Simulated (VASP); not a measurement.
Ru36C (a cell with a defect), 37 atoms in the cell. The cell holds a defect, 37 atoms: a = 8.168 Å, b = 8.168 Å, c = 8.574 Å, α = 90.00°, β = 90.00°, γ = 120.00°. 

| Quantity | Value |
| --- | --- |
| Program | VASP 6.6.1 |
| Task | single point |
| Functional | PBE |
| Potentials or basis | VASP PAW PBE potentials, release 64 (Ru_pv, C) |
| Cutoff | 520 eV |
| k mesh | 2 × 2 × 2 |
| Occupations | methfessel-paxton, width 0.1 eV |
| Spin | no spin polarisation |
| Dipole correction | no |
| Further INCAR settings | LREAL = Auto; ALGO = Normal; EDIFF = 1e-06; NBANDS = 278 |

Potentials or basis: VASP PAW PBE potentials, release 64 (Ru_pv, C).

Run with:

```console
$ cat potpaw_PBE.64/Ru_pv/POTCAR potpaw_PBE.64/C/POTCAR > POTCAR
$ mpirun -np 1 vasp_std > vasp.out
```

Hardware: 1 × NVIDIA H100 80GB with 1 thread of AMD EPYC 7R13 Processor (Zen 3), on a shared host.

Task: Estimate the wall time of this run.

Result: Wall time 8.8 min on 1 × NVIDIA H100 80GB with 1 thread of AMD EPYC 7R13 Processor (Zen 3), on a shared host, peak memory 1.9 GiB. Counts: scf iterations 23, k points 8.
